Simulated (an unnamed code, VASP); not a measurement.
SiMo3: VASP beside the unnamed code

Contents of INCAR:

```
ALGO = Fast ; EDIFF = 1E-6
ENCUT = 520 ; GGA = PS
ISIF = 2 ; ISMEAR = 0
LASPH = True ; LCHARG = False
LREAL = False ; LWAVE = False
NBANDS = 56 ; NELM = 60
PREC = Accurate ; SIGMA = 0.15
```

Contents of KPOINTS:

```
k-points
0
Gamma
  8 8 8
```

The input POSCAR:

```
SiMo3
1.0
    4.7886613896      0.0000000000      0.0000000000
    0.0000000000      4.7886613896      0.0000000000
    0.0000000000      0.0000000000      4.8615851671
Si Mo
2 6
Direct
    0.0000000000      0.0000000000      0.0000000000
    0.5000000000      0.5000000000      0.5000000000
    0.2500000000      0.0000000000      0.5000000000
    0.5000000000      0.7500000000      0.0000000000
    0.7500000000      0.0000000000      0.5000000000
    0.5000000000      0.2500000000      0.0000000000
    0.0000000000      0.5000000000      0.7500000000
    0.0000000000      0.5000000000      0.2500000000
```

Input for the unnamed code:

```yaml
crystal:
  lattice:
    - [4.7886613896, 0.0, 0.0]
    - [0.0, 4.7886613896, 0.0]
    - [0.0, 0.0, 4.8615851671]
  atoms:
    - { symbol: Si, position: [0.0, 0.0, 0.0] }
    - { symbol: Si, position: [0.5, 0.5, 0.5] }
    - { symbol: Mo, position: [0.25, 0.0, 0.5] }
    - { symbol: Mo, position: [0.5, 0.75, 0.0] }
    - { symbol: Mo, position: [0.75, 0.0, 0.5] }
    - { symbol: Mo, position: [0.5, 0.25, 0.0] }
    - { symbol: Mo, position: [0.0, 0.5, 0.75] }
    - { symbol: Mo, position: [0.0, 0.5, 0.25] }
basis:
  ecutwfc: 420
kpoints:
  mp_grid: { grid: [8, 8, 8] }
hamiltonian:
  xc: pbesol
scf:
  occupations: { method: gaussian, width: 0.15 }
output:
  forces: true
  stress: true
  eigenvalues: true
```

Change from the starting cell: strain -0.0150 x Voigt [1, 1, 0, 0, 0, 0], atoms carried along.

Alike in both runs: task single point; functional PBEsol; k mesh 8 × 8 × 8; occupations gaussian, width 0.15 eV; no spin polarisation.

```csv
,VASP,unnamed code
version,VASP 6.6.1,unnamed code
potentials or method,"VASP PAW PBE potentials, release 64 (Si, Mo_sv)","scalar-relativistic, plane waves, PAW"
plane-wave cutoff (eV),520,420
valence electrons in the cell,92,92
```

The unnamed code gave:

| Property | Result |
| --- | --- |
| gap on the k mesh at the Fermi level (eV) | none |
| pressure (GPa) | 8.7 |
| traceless stress, the component that is largest in VASP (GPa) | -3.94 |
| rms of the force components (eV/Å) | 0.005 |

**Question.** What did VASP give for the same quantities?

**Answer.** gap on the k mesh at the Fermi level (eV): none; pressure (GPa): 9.5; traceless stress, the component that is largest in VASP (GPa): -3.99; rms of the force components (eV/Å): 0.005.

VASP's potentials were made for PBE, not for PBEsol. Atom by atom the forces differ by 0.000 eV/Å (rms over components). A gap of «none» marks a metal or a gap that the smearing closes.

Cost of the runs:

- unnamed code: 9.3 s of wall time on 2 threads of an Intel Xeon Platinum 8488C (Sapphire Rapids), started by `dft run input.yaml --threads 2 --pin off --max-ram 5120MiB --backend cpu --events-out ev --progress --plain --runs-dir out`.

Each time is that of a single run on a host shared with other jobs, which can slow it. A time includes anything else that the run computed. The unnamed code was a development build. These times show the scale of the cost.
